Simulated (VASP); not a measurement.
# Cs4LiCa3F12 (a cell with a defect) in VASP: a series of runs

Cs4LiCa3F12 (a cell with a defect) is run at these levels: PBEsol; tasks: relaxation of the atoms.

All numbers are computed with VASP 6.6.1; they aren't measurements. Logs are shortened: lines on timing, memory, paths and dates and some standing lists are left out, and cuts for length are marked.

**1. The cell of the first run**

The cell holds a defect, 40 atoms: a = 8.989 Å, b = 8.989 Å, c = 8.989 Å, α = 90.00°, β = 90.00°, γ = 90.00°.

**2. Relaxation of the atoms, PBEsol, collinear spin**

INCAR reads:

```
PREC = Accurate
ENCUT = 650
EDIFF = 1E-7
ISMEAR = -1
SIGMA = 0.05
LREAL = Auto
LASPH = T
NELM = 200
ALGO = Normal
ISIF = 2
LWAVE = F
LCHARG = F
ISPIN = 2
MAGMOM = 0 0 0 0 0 0 0 0 0.167 0.167 0 0 0 0 0 0 0.167 0.167 0 0 0 0 0 0 0.167 0.167 0 0 0.167 0.167 0 0 0.167 0.167 0.167 0.167 0 0 0 0
LORBIT = 11
GGA = PS
IBRION = 2
NSW = 100
EDIFFG = -0.03
ISYM = -1
GGA_COMPAT = F
NELMIN = 4
KPAR = 1
```

KPOINTS reads:

```
explicit points
1
Reciprocal
  0.25000000   0.25000000   0.25000000 1
```

POSCAR reads:

```
Cs4LiCa3F12
1.0
    8.9888280000      0.0000000000      0.0000000000
    0.0000000000      8.9888280000      0.0000000000
    0.0000000000      0.0000000000      8.9888280000
Cs Li Ca F
8 2 6 24
Direct
    0.9977080000      0.0014750000      0.9997680000
    0.0012500000      0.9999520000      0.5043310000
    0.0038040000      0.5007330000      0.9978910000
    0.9998770000      0.5006630000      0.5003820000
    0.4992670000      0.0027410000      0.9973310000
    0.5014510000      0.9973530000      0.5017020000
    0.4969640000      0.4991080000      0.0002470000
    0.4992340000      0.4991040000      0.5013900000
    0.2496430000      0.2491780000      0.2444030000
    0.2542810000      0.2504050000      0.7510460000
    0.2488350000      0.7463960000      0.2499250000
    0.2492070000      0.7524490000      0.7484520000
    0.7520390000      0.2511900000      0.2513230000
    0.7473530000      0.2510020000      0.7497140000
    0.7526940000      0.7515470000      0.2504360000
    0.7468850000      0.7489650000      0.7494330000
    0.2491550000      0.2535380000      0.9985120000
    0.2497010000      0.2505380000      0.4992320000
    0.2518490000      0.7523990000      0.9997170000
    0.2518070000      0.7474940000      0.4999060000
    0.7463710000      0.2509710000      0.0031790000
    0.7490260000      0.2536520000      0.4998570000
    0.7516180000      0.7489890000      0.9989110000
    0.7479990000      0.7505970000      0.5001670000
    0.9983510000      0.2573020000      0.2495880000
    0.9975250000      0.2492130000      0.7516600000
    0.9982650000      0.7495900000      0.2507770000
    0.0048710000      0.7502910000      0.7450620000
    0.5014840000      0.2509040000      0.2504800000
    0.5033450000      0.2509420000      0.7487060000
    0.4983700000      0.7524470000      0.2520060000
    0.4987580000      0.7517860000      0.7453240000
    0.2522510000      0.9987770000      0.2479240000
    0.2506090000      0.0008550000      0.7532270000
    0.2503250000      0.4968040000      0.2519850000
    0.2515180000      0.5006670000      0.7517200000
    0.7520180000      0.9998310000      0.2504440000
    0.7440710000      0.0020170000      0.7513440000
    0.7477270000      0.5007200000      0.2534860000
    0.7488460000      0.5031930000      0.7502250000
```

Potentials or basis: VASP PAW PBE potentials, release 64 (Cs_sv, Li_sv, Ca_sv, F).

On the command line:

```console
$ cat potpaw_PBE.64/Cs_sv/POTCAR potpaw_PBE.64/Li_sv/POTCAR potpaw_PBE.64/Ca_sv/POTCAR potpaw_PBE.64/F/POTCAR > POTCAR
$ mpirun -np 8 vasp_std > vasp.out
```

OUTCAR:

```text
PREC = Accurate
   ENCUT = 650
   EDIFF = 1E-7
   ISMEAR = -1
   LREAL = Auto
   LASPH = T
   NELM = 200
   ISIF = 2
   ISPIN = 2
   LORBIT = 11
   GGA = PS
   IBRION = 2
   NSW = 100
   EDIFFG = -0.03
   ISYM = -1
   NELMIN = 4

 ion  position               nearest neighbor table
   1  0.998  0.001  1.000-
   2  0.001  1.000  0.504-
   3  0.004  0.501  0.998-
   4  1.000  0.501  0.500-
   5  0.499  0.003  0.997-
   6  0.501  0.997  0.502-
   7  0.497  0.499  0.000-
   8  0.499  0.499  0.501-
   9  0.250  0.249  0.244-  17 2.21  35 2.23  33 2.25
  10  0.254  0.250  0.751-  17 2.23  30 2.24  34 2.24  36 2.25
  11  0.249  0.746  0.250-  35 2.24  31 2.24  20 2.25  19 2.25  27 2.25  33 2.27
  12  0.249  0.752  0.748-  28 2.20  34 2.23  20 2.23  32 2.24  19 2.26  36 2.26
  13  0.752  0.251  0.251-  25 2.21  21 2.23  22 2.23  39 2.24  29 2.25  37 2.26
  14  0.747  0.251  0.750-  30 2.19  38 2.24  22 2.25  26 2.25  40 2.27  21 2.28
  15  0.753  0.752  0.250-  27 2.21  37 2.23  24 2.25  39 2.26  23 2.26  31 2.29
  16  0.747  0.749  0.749-  40 2.21  32 2.23  24 2.24  23 2.24  38 2.27  28 2.32
  17  0.249  0.254  0.999-   9 2.21  10 2.23
  18  0.250  0.251  0.499-
  19  0.252  0.752  1.000-  11 2.25  12 2.26
  20  0.252  0.747  0.500-  12 2.23  11 2.25
  21  0.746  0.251  0.003-  13 2.23  14 2.28
  22  0.749  0.254  0.500-  13 2.23  14 2.25
  23  0.752  0.749  0.999-  16 2.24  15 2.26
  24  0.748  0.751  0.500-  16 2.24  15 2.25
  25  0.998  0.257  0.250-  13 2.21
  26  0.998  0.249  0.752-  14 2.25
  27  0.998  0.750  0.251-  15 2.21  11 2.25
  28  0.005  0.750  0.745-  12 2.20  16 2.32
  29  0.501  0.251  0.250-  13 2.25
  30  0.503  0.251  0.749-  14 2.19  10 2.24
  31  0.498  0.752  0.252-  11 2.24  15 2.29
  32  0.499  0.752  0.745-  16 2.23  12 2.24
  33  0.252  0.999  0.248-   9 2.25  11 2.27
  34  0.251  0.001  0.753-  12 2.23  10 2.24
  35  0.250  0.497  0.252-   9 2.23  11 2.24
  36  0.252  0.501  0.752-  10 2.25  12 2.26
  37  0.752  1.000  0.250-  15 2.23  13 2.26
  38  0.744  0.002  0.751-  14 2.24  16 2.27
  39  0.748  0.501  0.253-  13 2.24  15 2.26
  40  0.749  0.503  0.750-  16 2.21  14 2.27

IMPORTANT INFORMATION: All symmetrisations will be switched off!
NOSYMM: (Re-)initialisation of all symmetry stuff for point group C_1.

[... 180 lines left out ...]

  FORCE on cell =-STRESS in cart. coord.  units (eV):
  Direction    XX          YY          ZZ          XY          YZ          ZX
  --------------------------------------------------------------------------------------
  -------------------------------------------------------------------------------------
  Total       -3.9508260     -5.1875591     -5.0363694     -0.0146600      0.1297941      0.1618865
  in kB       -8.7154390    -11.4436464    -11.1101250     -0.0323396      0.2863231      0.3571183
  external PRESSURE =     -10.4230702 kB  Pullay stress =       0.0000000 kB
[... 203 lines left out ...]
  FREE ENERGIE OF THE ION-ELECTRON SYSTEM (eV)
  ---------------------------------------------------
  free  energy   TOTEN  =      -197.0977286659 eV

  energy  without entropy=     -196.8649903301  energy(sigma->0) =     -196.98135950

[... ionic steps 4 to 7 ...]

--------------------------------------- Ionic step        8  -------------------------------------------

 number of electron     305.9999872 magnetization       1.8797252

------------------------ aborting loop because EDIFF is reached ----------------------------------------
[... 143 lines left out ...]
--------------------------------------- Ionic step       10  -------------------------------------------

 number of electron     305.9999857 magnetization       1.8696898

 Free energy of the ion-electron system (eV)
  ---------------------------------------------------
  ext. energy  EPLUGINS =         0.00000000
  ---------------------------------------------------
  free energy    TOTEN  =      -197.21102945 eV

  energy without entropy =     -196.96472003  energy(sigma->0) =     -197.08787474

 E-fermi :  -1.9460     XC(G=0):  -9.2519

 val. band max:       -1.9612466067   @ k =   0.2500   0.2500   0.2500
 cond. band min:       5.7105490385   @ k =   0.2500   0.2500   0.2500
 fundamental gap:      7.6717956452
 Fermi energy:        -1.9459942489

 spin component 1

 k-point     1 :       0.2500    0.2500    0.2500
  band No.  band energies     occupation
      1     -42.8003      1.00000
      2     -42.7851      1.00000
      3     -37.6115      1.00000
      4     -37.6103      1.00000
      5     -37.6056      1.00000
      6     -37.6024      1.00000
[... 157 lines left out ...]
    164       6.8274      0.00000
    165       6.8974      0.00000
 Fermi energy:        -1.9459942489

 spin component 2

 k-point     1 :       0.2500    0.2500    0.2500
  band No.  band energies     occupation
      1     -42.8028      1.00000
      2     -42.7876      1.00000
      3     -37.6124      1.00000
      4     -37.6112      1.00000
      5     -37.6066      1.00000
      6     -37.6034      1.00000
[... 157 lines left out ...]
    164       6.8384      0.00000
    165       6.9046      0.00000
 [bands above 165 left out]

------------------------ aborting loop because EDIFF is reached ----------------------------------------

  FORCE on cell =-STRESS in cart. coord.  units (eV):
  Direction    XX          YY          ZZ          XY          YZ          ZX
  --------------------------------------------------------------------------------------
  -------------------------------------------------------------------------------------
  Total       -7.3075260     -7.2737883     -5.5378532      0.1550670      0.1457481      0.1436223
  in kB      -16.1202488    -16.0458242    -12.2163877      0.3420746      0.3215172      0.3168277
  external PRESSURE =     -14.7941536 kB  Pullay stress =       0.0000000 kB
[... 55 lines left out ...]
  FREE ENERGIE OF THE ION-ELECTRON SYSTEM (eV)
  ---------------------------------------------------
  free  energy   TOTEN  =      -197.2110294512 eV

  energy  without entropy=     -196.9647200319  energy(sigma->0) =     -197.08787474

 reached required accuracy - stopping structural energy minimisation

 total charge

# of ion       s       p       d       tot
------------------------------------------
    1        1.843   4.699   0.030   6.572
    2        1.843   4.699   0.030   6.572
    3        1.843   4.697   0.030   6.570
    4        1.843   4.697   0.030   6.570
    5        1.843   4.697   0.030   6.570
    6        1.843   4.697   0.030   6.570
[... 32 lines left out ...]
   39        1.726   4.350   0.000   6.076
   40        1.726   4.350   0.000   6.076
--------------------------------------------------
tot         72.373 176.760   1.782 250.916

 magnetization (x)

# of ion       s       p       d       tot
------------------------------------------
    1        0.000   0.006  -0.000   0.006
    2        0.000   0.006  -0.000   0.006
    3        0.000   0.009  -0.000   0.009
    4        0.000   0.009  -0.000   0.009
    5        0.000   0.009  -0.000   0.009
    6        0.000   0.009  -0.000   0.009
[... 32 lines left out ...]
   39        0.000   0.019   0.000   0.020
   40        0.000   0.020   0.000   0.020
--------------------------------------------------
tot          0.009   1.661  -0.010   1.660
```

CONTCAR:

```text
Cs4LiCa3F12
   1.00000000000000
     8.9888279999999998    0.0000000000000000    0.0000000000000000
     0.0000000000000000    8.9888279999999998    0.0000000000000000
     0.0000000000000000    0.0000000000000000    8.9888279999999998
  Cs              Li              Ca              F
     8     2     6    24
Direct
     0.0109687742075885    0.0120088561350505    0.9997479771238321
     0.0116809956192563    0.0124082594728200    0.5000386015341837
     0.0112507960742276    0.4889753117214639    0.9993063621409667
     0.0117944463394549    0.4886502601139893    0.5004576097310216
     0.4880911045716443    0.0120374065403189    0.0004101736701595
     0.4884470367808121    0.0117539842704258    0.4992784805638690
[... 32 lines left out ...]
     0.7492706821177018    0.4995148914297786    0.2507893023997420
     0.7497494832167526    0.4993489162188947    0.7503352893874331

  0.00000000E+00  0.00000000E+00  0.00000000E+00
  0.00000000E+00  0.00000000E+00  0.00000000E+00
  0.00000000E+00  0.00000000E+00  0.00000000E+00
  0.00000000E+00  0.00000000E+00  0.00000000E+00
  0.00000000E+00  0.00000000E+00  0.00000000E+00
  0.00000000E+00  0.00000000E+00  0.00000000E+00
[... 32 lines left out ...]
  0.00000000E+00  0.00000000E+00  0.00000000E+00
  0.00000000E+00  0.00000000E+00  0.00000000E+00
```

It took 19 min on 8 MPI ranks of AMD EPYC 9R45 (Zen 5), shared host; peak memory 0.38 GiB.

What came out:

| Property | Result |
| --- | --- |
| Free energy | -197.2110 eV |
| Energy gained by relaxing | 6.9 meV/atom |
| Ionic steps | 10 |
| Pressure after relaxing | -1.5 GPa |
| Largest force after relaxing | 0.014 eV/Å |
| Band gap on the k mesh | 7.67 eV |
| Net moment | 1.87 μB per cell |
| Site moments | Cs +0.01; Li -0.00; Ca -0.00; F +0.23, +0.25, +0.01, +0.02, +0.11, +0.12, +0.10 (each value once) μB |
| Valence electrons inside the program's atomic spheres | Cs 6.57; Li 2.03; Ca 8.16; F 5.99, 5.98, 6.08, 6.07, 6.03, 6.04 (each value once) |

Forces on the atoms (eV/Å):
```
Cs  -0.006 -0.005 -0.007
Cs  -0.007 -0.005 -0.004
Cs  -0.002  0.004  0.002
Cs  -0.002  0.000  0.002
Cs   0.008 -0.006 -0.001
Cs  -0.002  0.001  0.004
Cs   0.005  0.009 -0.001
Cs   0.009  0.010  0.002
Li   0.001 -0.001 -0.006
Li   0.001 -0.001 -0.005
Ca  -0.006  0.005 -0.002
Ca   0.006 -0.003 -0.002
Ca  -0.005 -0.002 -0.002
Ca   0.007  0.002 -0.003
Ca   0.004  0.001  0.001
Ca   0.000  0.000 -0.001
F    0.000 -0.003  0.006
F    0.003  0.010  0.005
F    0.002  0.004  0.005
F    0.002  0.000 -0.001
F    0.003 -0.005 -0.004
F   -0.007  0.000 -0.002
F   -0.002 -0.001  0.000
F   -0.001 -0.003  0.002
F   -0.003 -0.005  0.006
F   -0.004  0.004 -0.003
F   -0.003  0.003  0.000
F   -0.005 -0.006  0.008
F    0.008  0.006  0.004
F    0.008 -0.001  0.005
F   -0.005  0.001  0.001
F   -0.001 -0.003  0.006
F    0.004 -0.006  0.004
F    0.001  0.005 -0.001
F   -0.003 -0.003  0.005
F   -0.002 -0.001 -0.004
F   -0.010 -0.008 -0.004
F    0.002 -0.003 -0.003
F    0.006 -0.001 -0.004
F   -0.001  0.005 -0.006
```

Stress tensor (GPa, compression positive):
```
-1.61  0.03  0.03
 0.03 -1.60  0.03
 0.03  0.03 -1.22
```

The path:
```
step  energy change (eV)  largest force (eV/Å)  pressure (GPa)
   1              0.0000                0.5002           -1.04
   2             -0.0877                0.3418           -1.18
   3             -0.1634                0.3391           -1.37
   4             -0.2105                0.2069           -1.45
   5             -0.2494                0.1478           -1.55
   6             -0.2664                0.0861           -1.55
   7             -0.2707                0.0831           -1.54
   8             -0.2753                0.0443           -1.51
   9             -0.2759                0.0341           -1.50
  10             -0.2767                0.0135           -1.48
```

Final structure:
```
CELL_PARAMETERS angstrom
8.98883 0.00000 0.00000
0.00000 8.98883 0.00000
0.00000 0.00000 8.98883
ATOMIC_POSITIONS crystal
Cs 0.01097 0.01201 0.99975
Cs 0.01168 0.01241 0.50004
Cs 0.01125 0.48898 0.99931
Cs 0.01179 0.48865 0.50046
Cs 0.48809 0.01204 0.00041
Cs 0.48845 0.01175 0.49928
Cs 0.48912 0.48986 0.00074
Cs 0.48821 0.48901 0.50022
Li 0.24956 0.25195 0.24626
Li 0.25395 0.25010 0.75225
Ca 0.25005 0.75013 0.24982
Ca 0.24993 0.75086 0.74994
Ca 0.75016 0.25091 0.25028
Ca 0.74825 0.25058 0.75032
Ca 0.75023 0.75079 0.25011
Ca 0.74987 0.75080 0.74996
F 0.25022 0.25082 0.00017
F 0.24996 0.24994 0.50144
F 0.24983 0.75013 0.99982
F 0.25007 0.75027 0.49985
F 0.74894 0.25102 0.00036
F 0.74995 0.25047 0.50029
F 0.75035 0.75048 0.00004
F 0.74993 0.75121 0.50001
F 0.00688 0.25188 0.24891
F 0.00462 0.25033 0.75073
F 0.00146 0.74950 0.25010
F 0.00125 0.75123 0.74898
F 0.49312 0.24978 0.24983
F 0.49143 0.25068 0.75040
F 0.49889 0.75112 0.24970
F 0.49864 0.75089 0.74942
F 0.24945 0.00691 0.24885
F 0.25060 0.00733 0.75042
F 0.25042 0.49350 0.24955
F 0.25004 0.49434 0.75089
F 0.75125 0.00224 0.25040
F 0.74847 0.00202 0.75078
F 0.74927 0.49951 0.25079
F 0.74975 0.49935 0.75034
```

Levels at points of the mesh, in eV from the valence-band top:
Spin up:
| k point | band 151 | band 152 | band 153 | band 154 | band 155 | band 156 | band 157 | band 158 |
| --- | --- | --- | --- | --- | --- | --- | --- | --- |
| (0.25, 0.25, 0.25) | -0.22 | -0.22 | -0.20 | -0.19 | 7.67 | 8.53 | 8.58 | 8.60 |
Spin down:
```
           k point  band 152  band 153  band 154  band 155  band 156  band 157
(0.25, 0.25, 0.25)     -0.03     -0.02      0.00      7.68      8.53      8.58
```

Caveat: a moment this small can come from the mesh or the smearing; the PAW data sets were made with another functional, which shifts forces and pressure a little; spin-orbit coupling is left out, which moves the levels of the heavy elements.

(Part 1 of 2 ends here.)
